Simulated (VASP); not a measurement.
Wanted: the native input for a VASP 6.6.1 run.

```yaml
Task: electric field gradients
Functional: r2SCAN
Potentials_or_basis: VASP PAW PBE potentials, release 64 (Hf_pv, B)
Cutoff: 460 eV
k_mesh: 15 × 15 × 15
Occupations: fermi-dirac, width 0.05 eV
Spin: no spin polarisation
Dipole_correction: no
Further_INCAR_settings: ALGO = Normal; EDIFF = 1e-08; NBANDS = 14
```

HfB:

```xyz
2
Lattice="0.0000 2.3100 2.3100 2.3100 0.0000 2.3100 2.3100 2.3100 0.0000" Properties=species:S:1:pos:R:3 pbc="T T T"
Hf    2.3100    2.3100    2.3100
B     0.0000    0.0000    0.0000
```

These files were run (other wordings do the same):

POSCAR

```
HfB
1.0
    0.0000000000      2.3100000000      2.3100000000
    2.3100000000      0.0000000000      2.3100000000
    2.3100000000      2.3100000000      0.0000000000
Hf B
1 1
Direct
    0.5000000000      0.5000000000      0.5000000000
    0.0000000000      0.0000000000      0.0000000000
```

INCAR.step1

```
PREC = Accurate
ENCUT = 460
ISMEAR = -1
SIGMA = 0.05
LREAL = False
LASPH = True
NELM = 120
NBANDS = 14
GGA = PE
ALGO = Normal
EDIFF = 1E-5
LWAVE = True
LCHARG = False
GGA_COMPAT = False
```

INCAR.step2

```
PREC = Accurate
ENCUT = 460
EDIFF = 1E-8
ISMEAR = -1
SIGMA = 0.05
LREAL = False
LASPH = True
NELM = 120
ALGO = Normal
ISIF = 2
LWAVE = False
LCHARG = False
METAGGA = R2SCAN
LMIXTAU = True
LEFG = True
NBANDS = 14
ISTART = 1
GGA_COMPAT = False
```

KPOINTS

```
Automatic mesh
0
Gamma
  15 15 15
```

Potentials or basis: VASP PAW PBE potentials, release 64 (Hf_pv, B).

The run is started by

```console
$ cat potpaw_PBE.64/Hf_pv/POTCAR potpaw_PBE.64/B/POTCAR > POTCAR
$ cp INCAR.step1 INCAR
$ mpirun -np 1 vasp_std > vasp.out
$ cp INCAR.step2 INCAR
$ mpirun -np 1 vasp_std > vasp.out
```

It gave:

The pressure is 29.7 GPa, the band gap on the k mesh is zero (an odd number of electrons rules out a gap without spin polarisation) and the largest electric field gradient by atom is under 0.05 V/Å² on every atom.

Caveat: the cell stands under pressure; the PAW data sets were made with another functional, which shifts forces and pressure a little; spin-orbit coupling is left out, which moves the levels of the heavy elements; an odd number of electrons without spin polarisation forces a metal; a magnetic or distorted state may lie lower.

It took 110 s on 1 thread of Intel Xeon 8481C, on a shared host, peak memory 0.17 GiB.
